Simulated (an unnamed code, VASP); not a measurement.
**ZnGeN3 in VASP and in the unnamed code**

```
Zn Ge N
1.0
    -2.34838    2.34838    4.49631
     2.34838   -2.34838    4.49631
     2.34838    2.34838   -4.49631
Zn Ge N
2 2 6
Direct
  0.75000 0.25000 0.50000
  0.25000 0.75000 0.50000
  0.50000 0.50000 0.00000
  0.00000 0.00000 0.00000
  0.39714 0.89714 0.29429
  0.89714 0.60286 0.50000
  0.75000 0.75000 0.00000
  0.60286 0.10286 0.70571
  0.10286 0.39714 0.50000
  0.25000 0.25000 0.00000
```

Alike in both runs: functional PBE; k mesh 6 × 6 × 6; occupations gaussian, width 0.1 eV; no spin polarisation.

The unnamed code relaxed the structure, and its values are those at the end. VASP's run is a single point on that final structure, the one shown.

|  | VASP | unnamed code |
| --- | --- | --- |
| version | VASP 6.6.1 | unnamed code |
| potentials or method | VASP PAW PBE potentials, release 64 (Zn, Ge_d, N_h) | scalar-relativistic, plane waves, PAW |
| plane-wave cutoff (eV) | 1330 | 420 |
| valence electrons in the cell | 82 | 82 |

|  | VASP | unnamed code | unnamed code less VASP |
| --- | --- | --- | --- |
| gap on the k mesh at the Fermi level (eV) | none | none | - |
| pressure (GPa) | 0.1 | 0.1 | -0.04 |
| rms of the force components (eV/Å) | 0.009 | 0.003 | -0.0066 |

A gap of «none» marks a metal or a gap that the smearing closes.

Run times:

- unnamed code: 30 s of wall time on 1 thread of an Intel Xeon Platinum 8375C (Ice Lake), started by `dft run input.yaml --threads 1 --pin off --max-ram 2560MiB --backend cpu --events-out ev --progress --plain --runs-dir out`.

Each time is that of a single run on a host shared with other jobs, which can slow it. The unnamed code's time covers its whole relaxation, of 4 steps. The unnamed code was a development build. These times show the scale of the cost.
